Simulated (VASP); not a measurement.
# Mg3Se4 (I4/m) in VASP: single point with PBE

Aim: the single point of Mg3Se4 with PBE.

Everything below comes from runs of VASP 6.6.1. Logs are shortened: lines on timing, memory, paths and dates and some standing lists are left out, and cuts for length are marked.

## 1. The cell of the first run

The typed cell holds 7 atoms: a = 6.207 Å, b = 6.207 Å, c = 6.207 Å, α = 105.52°, β = 105.52°, γ = 117.70°.

The cell was generated, and may not be a known phase.

## 2. Single point, PBE

File INCAR:

```
PREC = Accurate ; ENCUT = 600
EDIFF = 1E-6 ; ISMEAR = 0
SIGMA = 0.2 ; LREAL = False
LASPH = True ; NELM = 120
ALGO = Normal ; ISIF = 2
LWAVE = False ; LCHARG = False
GGA = PE ; NBANDS = 24
GGA_COMPAT = False
```

File KPOINTS:

```
regular mesh
0
Gamma
  4 4 4
```

File POSCAR:

```
Mg3Se4
1.0
   -3.7563118130      3.7563118130      3.2105970383
    3.7563118130     -3.7563118130      3.2105970383
    3.7563118130      3.7563118130     -3.2105970383
Mg Se
3 4
Direct
    0.5000000000      0.0000000000      0.5000000000
    0.0000000000      0.5000000000      0.5000000000
    0.0000000000      0.0000000000      0.0000000000
    0.2487808446      0.2480817479      0.4968625925
    0.7512191554      0.7519182521      0.5031374075
    0.2480817479      0.7512191554     -0.0006990967
    0.7519182521      0.2487808446      1.0006990967
```

Potentials or basis: VASP PAW PBE potentials, release 64 (Mg, Se).

On the command line:

```sh
> cat potpaw_PBE.64/Mg/POTCAR potpaw_PBE.64/Se/POTCAR > POTCAR
> mpirun -np 1 vasp_std > vasp.out
```

OUTCAR:

```text
PREC = Accurate
   ENCUT = 600
   EDIFF = 1E-6
   ISMEAR = 0
   LREAL = False
   LASPH = True
   NELM = 120
   ISIF = 2
   GGA = PE

 ion  position               nearest neighbor table
   1  0.500  0.000  0.500-   4 2.65   5 2.65   6 2.66   7 2.66   2 3.21   2 3.21
   2  0.000  0.500  0.500-   7 2.65   6 2.65   4 2.66   5 2.66   1 3.21   1 3.21
   3  0.000  0.000  0.000-   4 2.64   5 2.64   6 2.64   7 2.64
   4  0.249  0.248  0.497-   3 2.64   1 2.65   2 2.66
   5  0.751  0.752  0.503-   3 2.64   1 2.65   2 2.66
   6  0.248  0.751  0.999-   3 2.64   2 2.65   1 2.66
   7  0.752  0.249  0.001-   3 2.64   2 2.65   1 2.66

  LATTYP: Found a body centered tetragonal cell.
 ALAT       =     7.5126236260
 C/A-ratio  =     0.8547205871

  Lattice vectors:

 A1 = (  -3.7563118130,   3.7563118130,   3.2105970383)
 A2 = (   3.7563118130,  -3.7563118130,   3.2105970383)
 A3 = (   3.7563118130,   3.7563118130,  -3.2105970383)

Analysis of symmetry for initial positions (statically):
=====================================================================
 Subroutine PRICEL returns:
 Original cell was already a primitive cell.

 Routine SETGRP: Setting up the symmetry group for a
 body centered tetragonal supercell.

 Subroutine GETGRP returns: Found  8 space group operations
 (whereof  8 operations were pure point group operations)
 out of a pool of 16 trial point group operations.

The static configuration has the point symmetry C_4h.

Analysis of symmetry for dynamics (positions and initial velocities):
=====================================================================
 Subroutine PRICEL returns:
 Original cell was already a primitive cell.

 Routine SETGRP: Setting up the symmetry group for a
 body centered tetragonal supercell.

 Subroutine GETGRP returns: Found  8 space group operations
 (whereof  8 operations were pure point group operations)
 out of a pool of 16 trial point group operations.

The dynamic configuration has the point symmetry C_4h.

 Subroutine INISYM returns: Found  8 space group operations
 (whereof  8 operations are pure point group operations),
 and found     1 'primitive' translations

----------------------------------------------------------------------------------------

                                     Primitive cell
[... 91 lines left out ...]
   LREAL  =      F    real-space projection
   EDIFFG = 0.1E-04   stopping-criterion for IOM
   NSW    =      0    number of steps for IOM
   IBRION =     -1    ionic relax: 0-MD 1-quasi-New 2-CG
   NFREE  =      0    steps in history (QN), initial steepest desc. (CG)
   ISIF   =      2    stress and relaxation
   ISYM   =      2    0-nonsym 1-usesym 2-fastsym
   POTIM  = 0.5000    time-step for ionic-motion
   TEBEG  =    0.0;   TEEND  =   0.0 temperature during run
   PSTRESS=    0.0 pullay stress
   NELECT =      30.0000    total number of electrons
   NUPDOWN=      -1.0000    fix difference up-down
   EMIN   =  10.00;   EMAX   =-10.00  energy-range for DOS
   EFERMI =   0.00;   METHOD = LEGACY
   ISMEAR =     0;   SIGMA  =   0.20  broadening in eV -4-tet -1-fermi 0-gaus
   EFERMI_NEDOS =   21; number of points for ismear=-14 and -15
   IALGO  =     38    algorithm
   IMIX   =      4    mixing-type and parameters
     AMIX     =   0.40;   BMIX     =  1.00
     AMIX_MAG =   1.60;   BMIX_MAG =  1.00
  volume/ion in A,a.u.               =      25.89       174.69
  Fermi-wavevector in a.u.,A,eV,Ry     =   0.898929  1.698730 10.994514  0.808074
  Thomas-Fermi vector in A             =   2.021700
   LORBIT       =      0    0 simple, 1 ext, 2 COOP (PROOUT), +10 PAW based schemes
   GGA     = PE    functional components
   LHFCALC =     F    Hartree Fock is set to
   AEXX    =    0.0000 exact exchange contribution
   IVDW    =     0    specifies the selected vdW correction
   LEPSILON=     F    determine dielectric tensor
   LRPA    =     F    only Hartree local field effects (RPA)
 non-spin polarized calculation
 Gauss-broadening in eV      SIGMA  =   0.20
  energy-cutoff  :      600.00
  volume of cell :      181.20
 maximum number of plane-waves:      6066
 NGX is ok and might be reduce to    50

 number of electron      29.9999998 magnetization

 Free energy of the ion-electron system (eV)
  ---------------------------------------------------
  ext. energy  EPLUGINS =         0.00000000
  ---------------------------------------------------
  free energy    TOTEN  =       -22.48777544 eV

  energy without entropy =      -22.43426246  energy(sigma->0) =      -22.46101895

 E-fermi :   2.4439     XC(G=0):  -8.4859

 val. band max:        2.4175640919   @ k =   0.0000   0.0000   0.0000
 cond. band min:       2.4944135936   @ k =   0.0000   0.0000   0.0000
 fundamental gap:      0.0768495017
 Fermi energy:         2.4438957013

 k-point     1 :       0.0000    0.0000    0.0000
  band No.  band energies     occupation
      1     -10.9463      2.00000
      2      -9.9931      2.00000
      3      -9.4096      2.00000
      4      -9.4096      2.00000
      5      -1.8370      2.00000
      6      -1.8370      2.00000
[... 367 lines left out ...]
     23       6.1712      0.00000
     24       7.0403      0.00000

------------------------ aborting loop because EDIFF is reached ----------------------------------------

  FORCE on cell =-STRESS in cart. coord.  units (eV):
  Direction    XX          YY          ZZ          XY          YZ          ZX
  --------------------------------------------------------------------------------------
  -------------------------------------------------------------------------------------
  Total       -0.4549725     -0.4549725      0.3685923      0.0000000      0.0000000      0.0000000
  in kB       -4.0227838     -4.0227838      3.2590258      0.0000000      0.0000000      0.0000000
  external PRESSURE =      -1.5955139 kB  Pullay stress =       0.0000000 kB

 VOLUME and BASIS-vectors are now :
 -----------------------------------------------------------------------------
  energy-cutoff  :      600.00
  volume of cell :      181.20
      direct lattice vectors                 reciprocal lattice vectors
    -3.756311813  3.756311813  3.210597038     0.000000000  0.133109290  0.155734274
     3.756311813 -3.756311813  3.210597038     0.133109290  0.000000000  0.155734274
     3.756311813  3.756311813 -3.210597038     0.133109290  0.133109290  0.000000000

 POSITION                                       TOTAL-FORCE (eV/Angst)
 -----------------------------------------------------------------------------------
      0.00000      3.75631      0.00000         0.000000     -0.000000      0.000000
      3.75631      0.00000      0.00000         0.000000     -0.000000      0.000000
      0.00000      0.00000      0.00000         0.000000     -0.000000      0.000000
      1.86374      1.86900      0.00000        -0.015697     -0.022209     -0.000000
      1.89257      1.88731      3.21060         0.015697      0.022209      0.000000
      5.64363      1.86374      0.00000         0.022209     -0.015697      0.000000
     -1.88731      1.89257      3.21060        -0.022209      0.015697      0.000000
 -----------------------------------------------------------------------------------
    total drift:                               -0.000000     -0.000000      0.000000

  FREE ENERGIE OF THE ION-ELECTRON SYSTEM (eV)
  ---------------------------------------------------
  free  energy   TOTEN  =       -22.4877754432 eV

  energy  without entropy=      -22.4342624593  energy(sigma->0) =      -22.46101895
```

OSZICAR:

```text
N       E                     dE             d eps       ncg     rms          rms(c)
DAV:   1     0.143116676916E+03    0.14312E+03   -0.12097E+04   672   0.112E+03
DAV:   2    -0.899432131702E+01   -0.15211E+03   -0.14127E+03   888   0.164E+02
DAV:   3    -0.237042280393E+02   -0.14710E+02   -0.14508E+02   896   0.544E+01
DAV:   4    -0.239204765479E+02   -0.21625E+00   -0.21614E+00   824   0.748E+00
DAV:   5    -0.239228202307E+02   -0.23437E-02   -0.23435E-02   880   0.825E-01    0.584E+00
DAV:   6    -0.227280122162E+02    0.11948E+01   -0.14046E+00   744   0.415E+00    0.363E+00
DAV:   7    -0.224924528684E+02    0.23556E+00   -0.67793E-01   816   0.305E+00    0.149E+00
DAV:   8    -0.224910697504E+02    0.13831E-02   -0.87910E-02   744   0.116E+00    0.283E-01
DAV:   9    -0.224869770166E+02    0.40927E-02   -0.12204E-02   840   0.431E-01    0.154E-01
DAV:  10    -0.224876727785E+02   -0.69576E-03   -0.27545E-03   744   0.192E-01    0.637E-02
DAV:  11    -0.224877510587E+02   -0.78280E-04   -0.57902E-04   736   0.967E-02    0.203E-02
DAV:  12    -0.224877724159E+02   -0.21357E-04   -0.46939E-05   840   0.282E-02    0.123E-02
DAV:  13    -0.224877749758E+02   -0.25598E-05   -0.17044E-05   752   0.173E-02    0.271E-03
DAV:  14    -0.224877754432E+02   -0.46749E-06   -0.33387E-06   760   0.742E-03
   1 F= -.22487775E+02 E0= -.22461019E+02  d E =-.535130E-01
```

It took 2.3 min on 1 thread of Intel Xeon 8481C, shared host; peak memory 0.37 GiB.

Results:

| Property | Result |
| --- | --- |
| Free energy | -22.4878 eV |
| Pressure | -0.2 GPa |
| Largest force | 0.027 eV/Å |
| Band gap on the k mesh | zero (bands 15 and 16 overlap by 2.79 eV) |

Forces in eV/Å, atoms in the order of the input:
```
Mg   0.000  0.000  0.000
Mg   0.000  0.000  0.000
Mg   0.000  0.000  0.000
Se  -0.016 -0.022  0.000
Se   0.016  0.022  0.000
Se   0.022 -0.016  0.000
Se  -0.022  0.016  0.000
```

Levels at points of the mesh, in eV from the Fermi level:
| k point | band 12 | band 13 | band 14 | band 15 | band 16 | band 17 | band 18 | band 19 |
| --- | --- | --- | --- | --- | --- | --- | --- | --- |
| (0.00, 0.00, 0.00) | -1.62 | -1.04 | -0.78 | -0.03 | 0.05 | 0.68 | 1.49 | 1.91 |
| (0.50, 0.00, 0.00) | -2.10 | -1.55 | -1.49 | -1.04 | -0.84 | 1.45 | 1.59 | 3.80 |
| (0.50, 0.50, 0.00) | -2.47 | -1.71 | -1.69 | 1.10 | 1.10 | 1.43 | 1.91 | 3.87 |
| (0.50, 0.50, 0.50) | -0.83 | -0.70 | -0.70 | 1.13 | 1.13 | 2.61 | 2.65 | 3.43 |

The gap in the log of VASP goes by the Fermi energy; the results here count the filled bands.